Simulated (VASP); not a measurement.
# SrVO3: single point with PBE

SrVO3:

```
CELL_PARAMETERS angstrom
3.85800 0.00000 0.00000
0.00000 3.85800 0.00000
0.00000 0.00000 3.85800
ATOMIC_POSITIONS crystal
Sr 0.50000 0.50000 0.50000
V 0.00000 0.00000 0.00000
O 0.50000 0.00000 0.00000
O 0.00000 0.50000 0.00000
O 0.00000 0.00000 0.50000
```

```
Program             : VASP 6.6.1
Task                : single point
Functional          : PBE
Potentials or basis : VASP PAW PBE potentials, release 64 (Sr_sv, V_sv, O)
Cutoff              : 520 eV
k mesh              : 8 × 8 × 8
Occupations         : gaussian, width 0.05 eV
Spin                : non-collinear spin, typed start, spin-orbit coupling
Starting moments    : [[0.0, 0.0, 0.0], [0.0, 0.0, 0.14], [0.0, 0.0, 0.0], [0.0, 0.0, 0.0], [0.0, 0.0, 0.0]] μB
```

The pressure is 0.9 GPa and the net moment is 0.15 μB per cell. The valence electrons inside the program's atomic spheres are Sr 8.03; V 11.56; O 5.04.

Moments on the atoms (μB; x, y, z):
```
Sr  0.00 0.00 0.00
V   0.00 0.00 0.14
O   0.00 0.00 0.00
O   0.00 0.00 0.00
O   0.00 0.00 0.00
```

Run time: 15 min on 1 thread of Oxide Virtual Turin-like Processor, on a shared host, peak memory 0.53 GiB.
